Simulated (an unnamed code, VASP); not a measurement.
YN, level by level in two programs

```
Y N
1.0
     0.00000    2.64799    2.64799
     2.64799    0.00000    2.64799
     2.64799    2.64799    0.00000
Y N
1 1
Direct
  0.00000 0.00000 0.00000
  0.25000 0.25000 0.25000
```

Single points on this cell with VASP 6.6.1 and the unnamed code. Each row is one pair of runs. Alike in all rows: spin: off; k mesh: 9 × 9 × 9; VASP's potentials, cutoff: VASP PAW PBE potentials, release 64 (Y_sv, N), 600 eV; the unnamed code's potentials, cutoff: unnamed-code PAW, 420 eV.

```csv
level,smearing,"gap on the k mesh at the Fermi level (eV), VASP","gap on the k mesh at the Fermi level (eV), the unnamed code","least direct gap on the mesh (eV), VASP","least direct gap on the mesh (eV), the unnamed code","pressure (GPa), VASP","pressure (GPa), the unnamed code"
PBE,"gaussian, width 0.012 eV",?,2.10,?,2.32,?,-1.1
PBE,"gaussian, width 0.013 eV",2.08,2.10,2.32,2.32,-1.3,-1.1
PBE,"gaussian, width 0.014 eV",2.08,2.10,2.32,2.32,-1.3,-1.1
PBE,"gaussian, width 0.015 eV",2.08,2.10,2.32,2.32,-1.3,-1.1
PBE,"gaussian, width 0.016 eV",2.08,2.10,2.32,2.32,-1.3,-1.1
PBE,"gaussian, width 0.017 eV",2.08,2.10,2.32,2.32,-1.3,-1.1
PBE,"gaussian, width 0.018 eV",2.08,2.10,2.32,2.32,-1.3,-1.1
PBE,"gaussian, width 0.019 eV",2.08,2.10,2.32,2.32,-1.3,-1.1
```

**Question.** Fill in what VASP gave in row 1.

**Answer.** gap on the k mesh at the Fermi level (eV): 2.08; least direct gap on the mesh (eV): 2.32; pressure (GPa): -1.3.

Noted on the unnamed code's runs: odd divisions of the mesh miss points on the zone boundary, where band edges often lie, so the gap on the mesh can be too wide.

Wall times: PBE single point in the unnamed code (8 runs), 0.88 to 1.2 s each on 2 threads of Arm Neoverse V2. The hosts were shared, so the times are rough. The unnamed code was a development build.
